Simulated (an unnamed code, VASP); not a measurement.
Rb in VASP and in the unnamed code

File INCAR:

```
SYSTEM = Rb
PREC = Accurate
ENCUT = 520
EDIFF = 1E-7
ISMEAR = 0
SIGMA = 0.05
LREAL = .FALSE.
LASPH = .TRUE.
NELM = 80
ALGO = Normal
ISIF = 2
LWAVE = .FALSE.
LCHARG = .FALSE.
GGA = PE
NBANDS = 10
```

Contents of KPOINTS:

```
regular mesh
0
G
  6 6 6
  0 0 0
```

The input POSCAR:

```
Rb
1.0
    0.0000000000      3.5261678621      3.5261678621
    3.5261678621      0.0000000000      3.5261678621
    3.5261678621      3.5261678621      0.0000000000
Rb
1
Direct
    0.0000000000      0.0000000000      0.0000000000
```

Input for the unnamed code:

```yaml
crystal:
  lattice:
    - [0.0, 3.5261678621, 3.5261678621]
    - [3.5261678621, 0.0, 3.5261678621]
    - [3.5261678621, 3.5261678621, 0.0]
  atoms:
    - { symbol: Rb, position: [0.0, 0.0, 0.0] }
basis:
  ecutwfc: 420
  ecutrho_ratio: 4
kpoints:
  mp_grid: { grid: [6, 6, 6] }
hamiltonian:
  xc: pbe
scf:
  occupations: { method: gaussian, width: 0.05 }
output:
  forces: true
  stress: true
  eigenvalues: true
```

Alike in both runs: task single point; functional PBE; k mesh 6 × 6 × 6; occupations gaussian, width 0.05 eV; no spin polarisation.

```csv
,VASP,unnamed code
version,VASP 6.6.1,unnamed code
potentials or method,"VASP PAW PBE potentials, release 64 (Rb_sv)","scalar-relativistic, plane waves, PAW"
plane-wave cutoff (eV),520,420
valence electrons in the cell,9,9
```

|  | VASP | unnamed code | unnamed code less VASP |
| --- | --- | --- | --- |
| gap on the k mesh at the Fermi level (eV) | none | none | - |
| pressure (GPa) | 0.1 | 0.1 | 0.00 |

A gap of «none» marks a metal or a gap that the smearing closes.
